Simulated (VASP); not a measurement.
Wanted: the native input for a VASP 6.6.1 run.

```yaml
Task: single point
Functional: PBE
Potentials_or_basis: VASP PAW PBE potentials, release 64 (Mn_pv)
Cutoff: 520 eV
k_mesh: 15 × 15 × 8
Occupations: fermi-dirac, width 0.05 eV
Spin: no spin polarisation
Dipole_correction: no
Further_INCAR_settings: ALGO = Normal; EDIFF = 1e-06; NBANDS = 20
```

The structure of Mn lies in POSCAR:

```
Mn
1.0
    2.5792632029      0.0000000000      0.0000000000
   -1.2896316014      2.2337074568      0.0000000000
    0.0000000000      0.0000000000      4.1811987581
Mn
2
Direct
    0.6666666667      0.3333333333      0.7500000000
    0.3333333333      0.6666666667      0.2500000000
```

This isn't the form of Mn at room conditions, which is a 58-atom cubic cell.

The input as run:

INCAR

```
SYSTEM = Mn
PREC = Accurate
ENCUT = 520
EDIFF = 1E-6
ISMEAR = -1
SIGMA = 0.05
LREAL = .FALSE.
LASPH = .TRUE.
NELM = 80
ALGO = Normal
ISIF = 2
LWAVE = .FALSE.
LCHARG = .FALSE.
GGA = PE
NBANDS = 20
```

KPOINTS

```
regular mesh
0
G
  15 15 8
  0 0 0
```

Potentials or basis: VASP PAW PBE potentials, release 64 (Mn_pv).

Launch:

```console
$ cat potpaw_PBE.64/Mn_pv/POTCAR > POTCAR
$ mpirun -np 1 vasp_std > vasp.out
```

It gave:

```
Pressure               : -25.4 GPa
Band gap on the k mesh : zero (bands 13 and 14 overlap by 1.59 eV)
```

Caveat: the cell stands under tension; the run has no spin polarisation.

Run time: 69 s on 1 thread of Intel Xeon 8259CL, on a shared host, peak memory 0.17 GiB.
